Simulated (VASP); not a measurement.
# C (P6_3/mmc) in VASP: notebook

The runs below take C through single point, with PBEsol.

All numbers are computed with VASP 6.6.1; they aren't measurements. Logs are shortened: lines on timing, memory, paths and dates and some standing lists are left out, and cuts for length are marked.

## 1. The cell of the first run

The structure is hexagonal, space group P6_3/mmc (No. 194). The conventional cell has a = 2.471 Å, b = 2.471 Å, c = 7.264 Å, α = 90.00°, β = 90.00°, γ = 120.00°. C (site symmetry -6m2) has 3 C at 1.43 Å within 1.9 Å. Within 1.9 Å of C (site symmetry -6m2) lie 3 C at 1.43 Å.

## 2. Single point, PBEsol (in-plane strain +0.005)

Contents of INCAR:

```
SYSTEM = C
  PREC = Accurate
  ENCUT = 600
  EDIFF = 1E-6
  ISMEAR = 0
  SIGMA = 0.01
  LREAL = .False.
  LASPH = .True.
  NELM = 120
  ALGO = Normal
  ISIF = 2
  LWAVE = .False.
  LCHARG = .True.
  GGA = PS
  LELF = .True.
  LVHAR = .True.
  NBANDS = 16
  GGA_COMPAT = .False.
```

Contents of KPOINTS:

```
regular mesh
0
Gamma
  10 10 4
  0 0 0
```

Contents of POSCAR:

```
C
1.0
    2.4711296406      0.0000000000      0.0000000000
   -1.2355648203      2.1400610448      0.0000000000
    0.0000000000      0.0000000000      7.2638211950
C
4
Direct
    0.0000000000      0.0000000000      0.0025001779
    0.0000000000      0.0000000000      0.5025001779
    0.3333333333      0.6666666667      0.0024998221
    0.6666666667      0.3333333333      0.5024998221
```

Potentials or basis: VASP PAW PBE potentials, release 64 (C).

On the command line:

```bash
$ cat potpaw_PBE.64/C/POTCAR > POTCAR
$ mpirun -np 1 vasp_std > vasp.out
```

OUTCAR:

```text
SYSTEM = C
   PREC = Accurate
   ENCUT = 600
   EDIFF = 1E-6
   ISMEAR = 0
   LREAL = .False.
   LASPH = .True.
   NELM = 120
   ISIF = 2
   GGA = PS

 ion  position               nearest neighbor table
   1  0.000  0.000  0.003-   3 1.43   3 1.43   3 1.43
   2  0.000  0.000  0.503-   4 1.43   4 1.43   4 1.43
   3  0.333  0.667  0.002-   1 1.43   1 1.43   1 1.43
   4  0.667  0.333  0.502-   2 1.43   2 1.43   2 1.43

  LATTYP: Found a hexagonal cell.
 ALAT       =     2.4711296406
 C/A-ratio  =     2.9394739457

  Lattice vectors:

 A1 = (   2.4711296406,   0.0000000000,   0.0000000000)
 A2 = (  -1.2355648203,   2.1400610448,   0.0000000000)
 A3 = (   0.0000000000,   0.0000000000,   7.2638211950)

Analysis of symmetry for initial positions (statically):
=====================================================================
 Subroutine PRICEL returns:
 Original cell was already a primitive cell.

 Routine SETGRP: Setting up the symmetry group for a
 hexagonal supercell.

 Subroutine GETGRP returns: Found 24 space group operations
 (whereof  6 operations were pure point group operations)
 out of a pool of 24 trial point group operations.

The static configuration has the point symmetry C_3v.
 The point group associated with its full space group is D_6h.

Analysis of symmetry for dynamics (positions and initial velocities):
=====================================================================
 Subroutine PRICEL returns:
 Original cell was already a primitive cell.

 Routine SETGRP: Setting up the symmetry group for a
 hexagonal supercell.

 Subroutine GETGRP returns: Found 24 space group operations
 (whereof  6 operations were pure point group operations)
 out of a pool of 24 trial point group operations.

The dynamic configuration has the point symmetry C_3v.
 The point group associated with its full space group is D_6h.

 Subroutine INISYM returns: Found 24 space group operations
 (whereof  6 operations are pure point group operations),
 and found     1 'primitive' translations

----------------------------------------------------------------------------------------

                                     Primitive cell

  volume of cell :      38.4138

  direct lattice vectors                    reciprocal lattice vectors
     2.471129641  0.000000000  0.000000000     0.404673225  0.233638195  0.000000000
    -1.235564820  2.140061045  0.000000000     0.000000000  0.467276390  0.000000000
     0.000000000  0.000000000  7.263821195     0.000000000  0.000000000  0.137668587

  length of vectors
     2.471129641  2.471129641  7.263821195     0.467276390  0.467276390  0.137668587

  position of ions in fractional coordinates (direct lattice)
     0.000000000  0.000000000  0.002500178
     0.000000000  0.000000000  0.502500178
     0.333333333  0.666666667  0.002499822
     0.666666667  0.333333333  0.502499822

  ion indices of the primitive-cell ions
   primitive index   ion index
                 1           1
                 2           2
                 3           3
                 4           4

----------------------------------------------------------------------------------------

 KPOINTS: regular mesh

Automatic generation of k-mesh.
 Grid dimensions read from file:
 generate k-points for:   10   10    4

 Generating k-lattice:

  Cartesian coordinates                     Fractional coordinates (reciprocal lattice)
     0.040467322  0.023363820  0.000000000     0.100000000  0.000000000  0.000000000
     0.000000000  0.046727639  0.000000000     0.000000000  0.100000000  0.000000000
     0.000000000  0.000000000  0.034417147     0.000000000  0.000000000  0.250000000

  Length of vectors
     0.046727639  0.046727639  0.034417147

  Shift w.r.t. Gamma in fractional coordinates (k-lattice)
     0.000000000  0.000000000  0.000000000

 Subroutine IBZKPT returns following result:
 ===========================================

 Found     42 irreducible k-points:

 Following reciprocal coordinates:
            Coordinates               Weight
  0.000000  0.000000  0.000000      1.000000
  0.100000  0.000000  0.000000      6.000000
  0.200000  0.000000  0.000000      6.000000
  0.300000  0.000000  0.000000      6.000000
  0.400000  0.000000  0.000000      6.000000
  0.500000  0.000000  0.000000      3.000000
[... 16 lines left out ...]
  0.300000  0.100000  0.250000     24.000000
  0.400000  0.100000  0.250000     24.000000
 [... further k-points ...]
   k-points           NKPTS =     42   k-points in BZ     NKDIM =     42   number of bands    NBANDS=     16
   number of dos      NEDOS =    301   number of ions     NIONS =      4
   total plane-waves  NPLWV =  24000
   dimension x,y,z NGX =    20 NGY =   20 NGZ =   60
   dimension x,y,z NGXF=    40 NGYF=   40 NGZF=  120
   ions per type =               4
   NGX,Y,Z   is equivalent  to a cutoff of  13.46, 13.46, 13.73 a.u.
   NGXF,Y,Z  is equivalent  to a cutoff of  26.91, 26.91, 27.46 a.u.
 SYSTEM =  C
[... 36 lines left out ...]
   AEXX    =    0.0000 exact exchange contribution
   IVDW    =     0    specifies the selected vdW correction
   LEPSILON=     F    determine dielectric tensor
   LRPA    =     F    only Hartree local field effects (RPA)
 non-spin polarized calculation
 Gauss-broadening in eV      SIGMA  =   0.01
  energy-cutoff  :      600.00
  volume of cell :       38.41
 maximum number of plane-waves:      1304
 NGX is ok and might be reduce to    20

 number of electron      16.0000000 magnetization

 Free energy of the ion-electron system (eV)
  ---------------------------------------------------
  ext. energy  EPLUGINS =         0.00000000
  ---------------------------------------------------
  free energy    TOTEN  =       -38.59272561 eV

  energy without entropy =      -38.59272561  energy(sigma->0) =      -38.59272561

 E-fermi :   3.2631     XC(G=0):  -9.9723

 val. band max:        3.2079873089   @ k =   0.3000   0.3000   0.0000
 cond. band min:       4.7048813542   @ k =   0.3000   0.3000   0.0000
 fundamental gap:      1.4968940454
 Fermi energy:         3.2631418020

 k-point     1 :       0.0000    0.0000    0.0000
  band No.  band energies     occupation
      1     -15.6075      2.00000
      2     -15.4440      2.00000
      3      -4.3382      2.00000
      4      -3.0111      2.00000
      5       0.8953      2.00000
      6       0.8953      2.00000
[... 8 lines left out ...]
     15      15.2223      0.00000
     16      15.3339      0.00000

 k-point     2 :       0.1000    0.0000    0.0000
  band No.  band energies     occupation
      1     -15.3707      2.00000
      2     -15.2098      2.00000
      3      -4.0511      2.00000
      4      -2.7377      2.00000
      5      -0.0252      2.00000
      6      -0.0070      2.00000
[... 8 lines left out ...]
     15      14.4085      0.00000
     16      14.5583      0.00000

 k-point     3 :       0.2000    0.0000    0.0000
  band No.  band energies     occupation
      1     -14.6643      2.00000
      2     -14.5111      2.00000
      3      -3.1992      2.00000
      4      -2.2101      2.00000
      5      -2.1718      2.00000
      6      -1.9305      2.00000
[... 8 lines left out ...]
     15      15.6222      0.00000
     16      15.6461      0.00000

 k-point     4 :       0.3000    0.0000    0.0000
  band No.  band energies     occupation
      1     -13.5010      2.00000
      2     -13.3602      2.00000
      3      -4.8298      2.00000
      4      -4.7692      2.00000
      5      -1.8218      2.00000
      6      -1.5891      2.00000
[... 8 lines left out ...]
     15      18.8907      0.00000
     16      18.9131      0.00000
[... 324 lines left out ...]
 k-point    22 :       0.2000    0.1000    0.2500
  band No.  band energies     occupation
      1     -13.9435      2.00000
      2     -13.8406      2.00000
      3      -3.5297      2.00000
      4      -3.4997      2.00000
      5      -2.2057      2.00000
      6      -1.7778      2.00000
[... 8 lines left out ...]
     15      15.9539      0.00000
     16      16.0702      0.00000

 k-point    23 :       0.3000    0.1000    0.2500
  band No.  band energies     occupation
      1     -12.5686      2.00000
      2     -12.4760      2.00000
      3      -6.0440      2.00000
      4      -5.9959      2.00000
      5      -2.6950      2.00000
      6      -2.6718      2.00000
[... 8 lines left out ...]
     15      17.8499      0.00000
     16      18.5636      0.00000

 k-point    24 :       0.4000    0.1000    0.2500
  band No.  band energies     occupation
      1     -10.8252      2.00000
      2     -10.7489      2.00000
      3      -8.4288      2.00000
      4      -8.3688      2.00000
      5      -3.1707      2.00000
      6      -3.1457      2.00000
[... 8 lines left out ...]
     15      16.6431      0.00000
     16      17.7170      0.00000

 [... further k-points ...]

------------------------ aborting loop because EDIFF is reached ----------------------------------------

  FORCE on cell =-STRESS in cart. coord.  units (eV):
  Direction    XX          YY          ZZ          XY          YZ          ZX
  --------------------------------------------------------------------------------------
  -------------------------------------------------------------------------------------
  Total       -1.2621310     -1.2621310     -0.0432735      0.0000000     -0.0000000      0.0000000
  in kB      -52.6414888    -52.6414888     -1.8048712      0.0000000     -0.0000000      0.0000000
  external PRESSURE =     -35.6959496 kB  Pullay stress =       0.0000000 kB

 VOLUME and BASIS-vectors are now :
 -----------------------------------------------------------------------------
  energy-cutoff  :      600.00
  volume of cell :       38.41
      direct lattice vectors                 reciprocal lattice vectors
     2.471129641  0.000000000  0.000000000     0.404673225  0.233638195  0.000000000
    -1.235564820  2.140061045  0.000000000     0.000000000  0.467276390  0.000000000
     0.000000000  0.000000000  7.263821195     0.000000000  0.000000000  0.137668587

 POSITION                                       TOTAL-FORCE (eV/Angst)
 -----------------------------------------------------------------------------------
      0.00000      0.00000      0.01816         0.000000     -0.000000      0.000000
      0.00000      0.00000      3.65007        -0.000000      0.000000     -0.000000
     -0.00000      1.42671      0.01816         0.000000     -0.000000     -0.000000
      1.23556      0.71335      3.65007        -0.000000      0.000000      0.000000
 -----------------------------------------------------------------------------------
    total drift:                                0.000000      0.000000      0.003049

  FREE ENERGIE OF THE ION-ELECTRON SYSTEM (eV)
  ---------------------------------------------------
  free  energy   TOTEN  =       -38.5927256130 eV

  energy  without entropy=      -38.5927256130  energy(sigma->0) =      -38.59272561
```

It took 16 s on 1 thread of Intel Xeon Platinum 8488C (Sapphire Rapids), shared host; peak memory 0.16 GiB.

Results:

| Property | Result |
| --- | --- |
| Free energy | -38.5927 eV |
| Pressure | -3.6 GPa |

Caveat: the cell differs from its parent crystal (in-plane strain +0.005); the stress differs along the axes, from -5 to -0 GPa; this functional lacks dispersion, which binds layers or chains, so the pressure and a relaxed spacing across them are unreliable; the PAW data sets were made with another functional, which shifts forces and pressure a little.

## 3. Single point, PBEsol (in-plane strain +0.005, then relaxed in part)

Contents of INCAR:

```
PREC = Accurate ; ENCUT = 600
EDIFF = 1E-6 ; ISMEAR = 0
SIGMA = 0.01 ; LREAL = False
LASPH = True ; NELM = 120
ALGO = Normal ; ISIF = 2
LWAVE = False ; LCHARG = False
GGA = PS ; NBANDS = 16
GGA_COMPAT = False
```

Contents of KPOINTS:

```
regular mesh
0
Gamma
  10 10 4
```

Contents of POSCAR:

```
C
1.0
    2.4711296406      0.0000000000      0.0000000000
   -1.2355648203      2.1400610448      0.0000000000
    0.0000000000      0.0000000000      7.3086313750
C
4
Direct
    0.0000000000      0.0000000000      0.0025000000
    0.0000000000      0.0000000000      0.5025000000
    0.3333333333      0.6666666667      0.0025000000
    0.6666666667      0.3333333333      0.5025000000
```

Potentials or basis: VASP PAW PBE potentials, release 64 (C).

On the command line:

```bash
$ cat potpaw_PBE.64/C/POTCAR > POTCAR
$ mpirun -np 1 vasp_std > vasp.out
```

Run time: 16 s. Hardware: 1 thread of Intel Xeon Platinum 8488C (Sapphire Rapids), shared host; peak memory 0.16 GiB.

Results (log left out):

```yaml
Free_energy: -38.5929 eV
Pressure: -3.6 GPa
```

Stress tensor (GPa, compression positive):
```
-5.23  0.00  0.00
 0.00 -5.23  0.00
 0.00  0.00 -0.23
```

Caveat: the cell differs from its parent crystal (in-plane strain +0.005, then relaxed in part); the cell stands under tension; this functional lacks dispersion, which binds layers or chains, so the pressure and a relaxed spacing across them are unreliable; the PAW data sets were made with another functional, which shifts forces and pressure a little.

## 4. Single point, PBEsol (in-plane strain +0.01, then relaxed in part)

Contents of INCAR:

```
ALGO = Normal ; EDIFF = 1E-6
ENCUT = 600 ; GGA = PS
GGA_COMPAT = False ; ISIF = 2
ISMEAR = 0 ; LASPH = True
LCHARG = False ; LREAL = False
LWAVE = False ; NBANDS = 16
NELM = 120 ; PREC = Accurate
SIGMA = 0.01
```

Contents of KPOINTS:

```
k-points
0
Gamma
  10 10 4
```

Contents of POSCAR:

```
C
1.0
    2.4834238180      0.0000000000      0.0000000000
   -1.2417119090      2.1507081147      0.0000000000
    0.0000000000      0.0000000000      7.3268956952
C
4
Direct
    0.0000000000      0.0000000000      0.0025000000
    0.0000000000      0.0000000000      0.5025000000
    0.3333333333      0.6666666667      0.0025000000
    0.6666666667      0.3333333333      0.5025000000
```

On the command line:

```bash
$ cat potpaw_PBE.64/C/POTCAR > POTCAR
$ mpirun -np 1 vasp_std > vasp.out
```

It took 15 s on 1 thread of Intel Xeon Platinum 8488C (Sapphire Rapids), shared host; peak memory 0.16 GiB.

The run converged. Its results:

* Free energy: -38.5750 eV
* Pressure: -7.1 GPa

Stress tensor (GPa, compression positive):
```
-10.60   0.00   0.00
  0.00 -10.60   0.00
  0.00   0.00  -0.24
```

Caveat: the cell differs from its parent crystal (in-plane strain +0.01, then relaxed in part); the stress differs along the axes, from -11 to -0 GPa; this functional lacks dispersion, which binds layers or chains, so the pressure and a relaxed spacing across them are unreliable; the PAW data sets were made with another functional, which shifts forces and pressure a little.

## 5. Single point, PBEsol (in-plane strain +0.01)

Contents of INCAR:

```
SYSTEM = C
PREC     = Accurate       ! precision mode
ENCUT    = 600            ! plane-wave cutoff, eV
EDIFF    = 1E-6           ! SCF threshold, eV
ISMEAR   = 0              ! smearing method
SIGMA    = 0.01           ! smearing width, eV
LREAL    = .False.        ! projectors in reciprocal space
LASPH    = .True.         ! aspherical terms in the spheres
NELM     = 120            ! most SCF steps
ALGO     = Normal         ! electronic algorithm
ISIF     = 2              ! what is computed and relaxed
LWAVE    = .False.        ! write WAVECAR
LCHARG   = .False.        ! write CHGCAR
GGA      = PS             ! functional
NBANDS   = 16             ! bands
GGA_COMPAT= .False.
```

Contents of KPOINTS:

```
regular mesh
0
Gamma
  10 10 4
  0 0 0
```

Contents of POSCAR:

```
C
1.0
    2.4834238180      0.0000000000      0.0000000000
   -1.2417119090      2.1507081147      0.0000000000
    0.0000000000      0.0000000000      7.2419641603
C
4
Direct
    0.0000000000      0.0000000000      0.0025001779
    0.0000000000      0.0000000000      0.5025001779
    0.3333333333      0.6666666667      0.0024998221
    0.6666666667      0.3333333333      0.5024998221
```

On the command line:

```bash
$ cat potpaw_PBE.64/C/POTCAR > POTCAR
$ mpirun -np 1 vasp_std > vasp.out
```

It took 15 s on 1 thread of Intel Xeon Platinum 8488C (Sapphire Rapids), shared host; peak memory 0.16 GiB.

It converged, with:

| Property | Result |
| --- | --- |
| Free energy | -38.5746 eV |
| Pressure | -7.2 GPa |

Stress tensor (GPa, compression positive):
```
-10.74   0.00   0.00
  0.00 -10.74   0.00
  0.00   0.00  -0.14
```

Caveat: the cell differs from its parent crystal (in-plane strain +0.01); the stress differs along the axes, from -11 to -0 GPa; this functional lacks dispersion, which binds layers or chains, so the pressure and a relaxed spacing across them are unreliable; the PAW data sets were made with another functional, which shifts forces and pressure a little.

## 6. Single point, PBEsol (in-plane strain +0.02)

Contents of INCAR:

```
SYSTEM = C
PREC = Accurate ; ENCUT = 600
EDIFF = 1E-6 ; ISMEAR = 0
SIGMA = 0.01 ; LREAL = .FALSE.
LASPH = .TRUE. ; NELM = 120
ALGO = Normal ; ISIF = 2
LWAVE = .FALSE. ; LCHARG = .TRUE.
GGA = PS ; LELF = .TRUE.
LVHAR = .TRUE. ; NBANDS = 16
GGA_COMPAT = .FALSE.
```

Contents of KPOINTS:

```
regular mesh
0
G
  10 10 4
  0 0 0
```

Contents of POSCAR:

```
C
1.0
    2.5080121726      0.0000000000      0.0000000000
   -1.2540060863      2.1720022545      0.0000000000
    0.0000000000      0.0000000000      7.1982500910
C
4
Direct
    0.0000000000      0.0000000000      0.0025001779
    0.0000000000      0.0000000000      0.5025001779
    0.3333333333      0.6666666667      0.0024998221
    0.6666666667      0.3333333333      0.5024998221
```

Potentials or basis: VASP PAW PBE potentials, release 64 (C).

On the command line:

```bash
$ cat potpaw_PBE.64/C/POTCAR > POTCAR
$ mpirun -np 1 vasp_std > vasp.out
```

It took 16 s on 1 thread of Intel Xeon Platinum 8488C (Sapphire Rapids), shared host; peak memory 0.16 GiB.

Results (log left out):

- Free energy: -38.5003 eV
- Pressure: -14.0 GPa

Stress tensor (GPa, compression positive):
```
-21.01   0.00   0.00
  0.00 -21.01   0.00
  0.00   0.00  -0.05
```

Caveat: the cell differs from its parent crystal (in-plane strain +0.02); the stress differs along the axes, from -21 to -0 GPa; this functional lacks dispersion, which binds layers or chains, so the pressure and a relaxed spacing across them are unreliable; the PAW data sets were made with another functional, which shifts forces and pressure a little.

## 7. Summary

| cell | pressure (GPa) |
| --- | --- |
| a = 2.471, b = 2.471, c = 7.264 Å, angles 90.0, 90.0, 120.0°, 4 atoms | -3.6 |
| a = 2.471, b = 2.471, c = 7.309 Å, angles 90.0, 90.0, 120.0°, 4 atoms | -3.6 |
| a = 2.483, b = 2.483, c = 7.327 Å, angles 90.0, 90.0, 120.0°, 4 atoms | -7.1 |
| a = 2.483, b = 2.483, c = 7.242 Å, angles 90.0, 90.0, 120.0°, 4 atoms | -7.2 |
| a = 2.508, b = 2.508, c = 7.198 Å, angles 90.0, 90.0, 120.0°, 4 atoms | -14.0 |

Alike in all rows: task single point; level PBEsol; potentials or basis VASP PAW PBE potentials, release 64 (C); no spin polarisation; k mesh 10 × 10 × 4; cutoff (eV) 600; smearing gaussian 0.01 eV.

Caveats: this functional lacks dispersion, which binds layers or chains, so the pressure and a relaxed spacing across them are unreliable; the PAW data sets were made with another functional, which shifts forces and pressure a little; the stress differs along the axes, from -11 to -0 GPa (at least some runs); the stress differs along the axes, from -5 to -0 GPa (at least some runs); the cell stands under tension (at least some runs); the stress differs along the axes, from -21 to -0 GPa (at least some runs).

Absolute energies hang on the potentials; compare differences alone.
